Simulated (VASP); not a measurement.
# Si (P6/mmm) in VASP: elastic constants with PBE

Aim: the elastic constants of Si with PBE.

Everything below comes from runs of VASP 6.6.1. Logs are shortened: lines on timing, memory, paths and dates and some standing lists are left out, and cuts for length are marked.

### Step 1. The cell of the first run

Symmetry: P6/mmm, No. 191, hexagonal system. The conventional cell has a = 2.527 Å, b = 2.527 Å, c = 2.373 Å, α = 90.00°, β = 90.00°, γ = 120.00°. Si (site symmetry 6/mmm) has 8 Si at 2.37 to 2.53 Å within 3.1 Å.

This isn't the form of Si at room conditions, which is diamond.

### Step 2. Elastic constants, PBE

INCAR

```
SYSTEM = Si
PREC = Accurate
ENCUT = 500
EDIFF = 1E-8
ISMEAR = 1
SIGMA = 0.1
LREAL = .False.
LASPH = .True.
NELM = 120
ALGO = Normal
ISIF = 3
LWAVE = .False.
LCHARG = .True.
GGA = PE
IBRION = 6
NFREE = 2
POTIM = 0.015
NSW = 1
GGA_COMPAT = .False.
```

KPOINTS

```
Automatic mesh
0
Gamma
  20 20 18
  0 0 0
```

POSCAR

```
Si
1.0
    2.5270000000      0.0000000000      0.0000000000
   -1.2635000000      2.1884500000      0.0000000000
    0.0000000000      0.0000000000      2.3730000000
Si
1
Direct
    0.0000000000      0.0000000000      0.0000000000
```

Potentials or basis: VASP PAW PBE potentials, release 64 (Si).

The run is started by

```console
> cat potpaw_PBE.64/Si/POTCAR > POTCAR
> mpirun -np 1 vasp_std > vasp.out
```

OUTCAR:

```text
SYSTEM = Si
   PREC = Accurate
   ENCUT = 500
   EDIFF = 1E-8
   ISMEAR = 1
   LREAL = .False.
   LASPH = .True.
   NELM = 120
   ISIF = 3
   GGA = PE
   IBRION = 6
   NFREE = 2
   POTIM = 0.015
   NSW = 1

 ion  position               nearest neighbor table
   1  0.000  0.000  0.000-

  LATTYP: Found a hexagonal cell.
 ALAT       =     2.5270000000
 C/A-ratio  =     0.9390581717

  Lattice vectors:

 A1 = (   2.5270000000,   0.0000000000,   0.0000000000)
 A2 = (  -1.2635000000,   2.1884500000,   0.0000000000)
 A3 = (   0.0000000000,   0.0000000000,   2.3730000000)

Analysis of symmetry for initial positions (statically):
=====================================================================
 Subroutine PRICEL returns:
 Original cell was already a primitive cell.

 Routine SETGRP: Setting up the symmetry group for a
 hexagonal supercell.

 Subroutine GETGRP returns: Found 24 space group operations
 (whereof 24 operations were pure point group operations)
 out of a pool of 24 trial point group operations.

The static configuration has the point symmetry D_6h.

Analysis of symmetry for dynamics (positions and initial velocities):
=====================================================================
 Subroutine PRICEL returns:
 Original cell was already a primitive cell.

 Routine SETGRP: Setting up the symmetry group for a
 hexagonal supercell.

 Subroutine GETGRP returns: Found 24 space group operations
 (whereof 24 operations were pure point group operations)
 out of a pool of 24 trial point group operations.

The dynamic configuration has the point symmetry D_6h.

 Subroutine INISYM returns: Found 24 space group operations
 (whereof 24 operations are pure point group operations),
 and found     1 'primitive' translations

----------------------------------------------------------------------------------------

                                     Primitive cell
[... 329 lines left out ...]
 fundamental gap:      0.0763049374
 Fermi energy:        11.2340672978

 k-point     1 :       0.0000    0.0000    0.0000
  band No.  band energies     occupation
      1      -3.9700      2.00000
      2      18.8014      0.00000
      3      20.1032      0.00000
      4      22.8020      0.00000
      5      22.8020      0.00000
      6      23.9100      0.00000
[... 199 lines left out ...]
 k-point    24 :       0.2500    0.1000    0.0000
  band No.  band energies     occupation
      1      -1.0411      2.00000
      2      10.4618      2.00000
      3      14.5784      0.00000
      4      21.7168      0.00000
      5      22.5498      0.00000
      6      26.3829      0.00000

 [... further k-points ...]

------------------------ aborting loop because EDIFF is reached ----------------------------------------

  FORCE on cell =-STRESS in cart. coord.  units (eV):
  Direction    XX          YY          ZZ          XY          YZ          ZX
  --------------------------------------------------------------------------------------
  -------------------------------------------------------------------------------------
  Total        1.6451276      1.6451333      1.7780034      0.0000000      0.0000000      0.0000000
  in kB      200.8494115    200.8501098    217.0718820      0.0000000      0.0000000      0.0000000
  external PRESSURE =     206.2571344 kB  Pullay stress =       0.0000000 kB
[... 16 lines left out ...]
  FREE ENERGIE OF THE ION-ELECTRON SYSTEM (eV)
  ---------------------------------------------------
  free  energy   TOTEN  =        -5.0080666886 eV

  energy  without entropy=       -5.0082004116  energy(sigma->0) =       -5.00811126

 INTERNAL STRAIN TENSORS FROM STRAINED CELLS
 ============================================

 INTERNAL STRAIN TENSOR FOR ION    1 for displacements in x,y,z  (eV/Angst):
          X           Y           Z          XY          YZ          ZX
  --------------------------------------------------------------------------------
  x     0.00000    -0.00000     0.00000     0.00000     0.00000    -0.00000
  y     0.00000     0.00000     0.00000     0.00000     0.00000     0.00000
  z     0.00000     0.00000     0.00000     0.00000     0.00000     0.00000

 INTERNAL STRAIN TENSORS FROM DISPLACED ATOMS
 ============================================

 INTERNAL STRAIN TENSOR FOR ION    1 for displacements in x,y,z  (eV/Angst):
          X           Y           Z          XY          YZ          ZX
  --------------------------------------------------------------------------------
  x     0.00000     0.00000     0.00000     0.00000     0.00000     0.00000
  y     0.00000     0.00000     0.00000     0.00000     0.00000     0.00000
  z     0.00000     0.00000     0.00000     0.00000     0.00000     0.00000

 Eigenvectors and eigenvalues of the dynamical matrix
 ----------------------------------------------------

   1 f  =    0.000000 THz     0.000000 2PiTHz    0.000000 cm-1     0.000000 meV
             X         Y         Z           dx          dy          dz
      0.000000  0.000000  0.000000     0.000000    1.000000    0.000000

   2 f  =    0.000000 THz     0.000000 2PiTHz    0.000000 cm-1     0.000000 meV
             X         Y         Z           dx          dy          dz
      0.000000  0.000000  0.000000     1.000000    0.000000    0.000000

   3 f/i=    0.000000 THz     0.000000 2PiTHz    0.000000 cm-1     0.000000 meV
             X         Y         Z           dx          dy          dz
      0.000000  0.000000  0.000000     0.000000    0.000000    1.000000

--------------------------------------------------------------------------------------------------------

 ELASTIC MODULI CONTR FROM IONIC RELAXATION (kBar)
 Direction    XX          YY          ZZ          XY          YZ          ZX
 --------------------------------------------------------------------------------
 XX           0.0000      0.0000      0.0000      0.0000      0.0000      0.0000
 YY           0.0000      0.0000      0.0000      0.0000      0.0000      0.0000
 ZZ           0.0000      0.0000      0.0000      0.0000      0.0000      0.0000
 XY           0.0000      0.0000      0.0000      0.0000      0.0000      0.0000
 YZ           0.0000      0.0000      0.0000      0.0000      0.0000      0.0000
 ZX           0.0000      0.0000      0.0000      0.0000      0.0000      0.0000
 --------------------------------------------------------------------------------

 TOTAL ELASTIC MODULI (kBar)
 Direction    XX          YY          ZZ          XY          YZ          ZX
 --------------------------------------------------------------------------------
 XX        3020.4223   1258.5174    636.3300     -0.0000     -0.0000      0.0000
 YY        1258.5174   3020.4433    636.3322      0.0000     -0.0000      0.0000
 ZZ         636.3300    636.3322   4571.7036      0.0000     -0.0000      0.0000
 XY           0.0000      0.0000      0.0000    880.9577     -0.0000      0.0000
 YZ          -0.0000     -0.0000     -0.0000      0.0000    891.3771      0.0000
 ZX           0.0000      0.0000      0.0000      0.0000      0.0000    891.3740
 --------------------------------------------------------------------------------
```

stdout:

```text
POSCAR found type information on POSCAR Si
 POSCAR found :  1 types and       1 ions
 scaLAPACK will be used
 LDA part: xc-table for (Slater+PW92), standard interpolation
 POSCAR, INCAR and KPOINTS ok, starting setup
 FFT: planning ... GRIDC
 FFT: planning ... GRID_SOFT
 FFT: planning ... GRID
 WAVECAR not read
 entering main loop
 Found     2 degrees of freedom:
 Adding 6 more for cell shape distortion
 Finite differences POTIM= 0.01500 DOF=   8
 bond charge predicted
 Finite differences progress:
 bond charge predicted
 Finite differences progress:
 bond charge predicted
 Finite differences progress:
 bond charge predicted
 Finite differences progress:
 bond charge predicted
 Finite differences progress:
 bond charge predicted
 Finite differences progress:
 bond charge predicted
 Finite differences progress:
 bond charge predicted
 Finite differences progress:
 bond charge predicted
 Finite differences progress:
 bond charge predicted
 Finite differences progress:
 bond charge predicted
 Finite differences progress:
 bond charge predicted
 Finite differences progress:
 bond charge predicted
 Finite differences progress:
 bond charge predicted
 Finite differences progress:
 bond charge predicted
 Finite differences progress:
 bond charge predicted
 Finite differences progress:
```

Wall time 13 min (1 thread of Oxide Virtual Turin-like, shared host); peak memory 0.31 GiB.

Results:

* Voigt bulk modulus: 195 GPa

Elastic tensor in Voigt notation (GPa, in the Cartesian axes of the cell as first typed):
```
322 146  85   0   0   0
146 322  85   0   0   0
 85  85 479   0   0   0
  0   0   0  89   0   0
  0   0   0   0  89   0
  0   0   0   0   0  88
```

Clamped-ion elastic tensor (GPa):
```
322 146  85   0   0   0
146 322  85   0   0   0
 85  85 479   0   0   0
  0   0   0  89   0   0
  0   0   0   0  89   0
  0   0   0   0   0  88
```

Note on the elastic constants: the pressures along x, y and z are 20.1, 20.1 and 21.7 GPa, from OUTCAR's first "in kB" line. That line isn't among those quoted here. VASP's IBRION = 6 tables leave the pressure out of the nine constants of the upper-left block (C11, C12, …, C33). This is a convention, and it matters only for a stressed cell: the moduli and the test of stability need the slopes of stress against strain, which include it. So each of those nine had the mean of the pressures along its two axes added, and the others, such as C44, are unchanged. For a stress that isn't hydrostatic this is approximate, and the constants may still be off by about 1.6 GPa. That makes C11 322 GPa in place of 302, and the Voigt bulk modulus 195 GPa in place of 174. The table in the OUTCAR excerpt is as VASP printed it.

Caveat: the cell is under stress, which shifts elastic constants.
